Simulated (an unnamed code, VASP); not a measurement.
One calculation of Zn2CdTe3, two programs

```xyz
6
Lattice="5.1083 0.0000 0.0000 -2.5542 4.4239 0.0000 0.0000 0.0000 8.5123" Properties=species:S:1:pos:R:3 pbc="T T T"
Zn    0.0000    0.0000    5.2542
Zn    0.0000    0.0000    3.2581
Cd    0.0000    0.0000    0.0000
Te    2.5542    0.0000    0.0000
Te   -1.2771    2.2120    0.0000
Te    1.2771    2.2120    0.0000
```

Alike in both runs: task relaxation of cell and atoms; functional PBE; k mesh 6 × 6 × 2; occupations gaussian, width 0.1 eV; no spin polarisation.

|  | VASP | unnamed code |
| --- | --- | --- |
| version | VASP 6.6.1 | unnamed code |
| potentials or method | VASP PAW PBE potentials, release 64 (Zn, Cd, Te), cutoff 600 eV | scalar-relativistic, plane waves, PAW |
| valence electrons in the cell | 54 | 92 |

|  | VASP | unnamed code | unnamed code less VASP |
| --- | --- | --- | --- |
| gap on the k mesh at the Fermi level, each at its own relaxed structure (eV) | none | none | - |
| relaxed volume (Å³/atom) | 45.95 | 45.79 | -0.157 |
| relaxed cell length with the largest relative difference (Å) | 6.417 | 6.404 | -0.0129 |

A gap of «none» marks a metal or a gap that the smearing closes. VASP's potentials hold 54 valence electrons a cell and the unnamed code's 92, so a difference there can come from the potentials and not from the codes.

The k mesh is coarse, so the values compare programs but aren't converged. Neither program's run includes spin-orbit coupling. Noted on VASP's run: the volume moved by over 15 %.

Run times:

- unnamed code: 140 s of wall time on 1 thread of an Intel Xeon Platinum 8488C (Sapphire Rapids), started by `dft run input.yaml --threads 1 --pin off --max-ram 2560MiB --backend cpu --events-out ev --progress --plain --runs-dir out`.

Each run was timed once on a shared host, so it is rough. The unnamed code's time covers its whole relaxation, of 13 steps. The unnamed code was a development build.
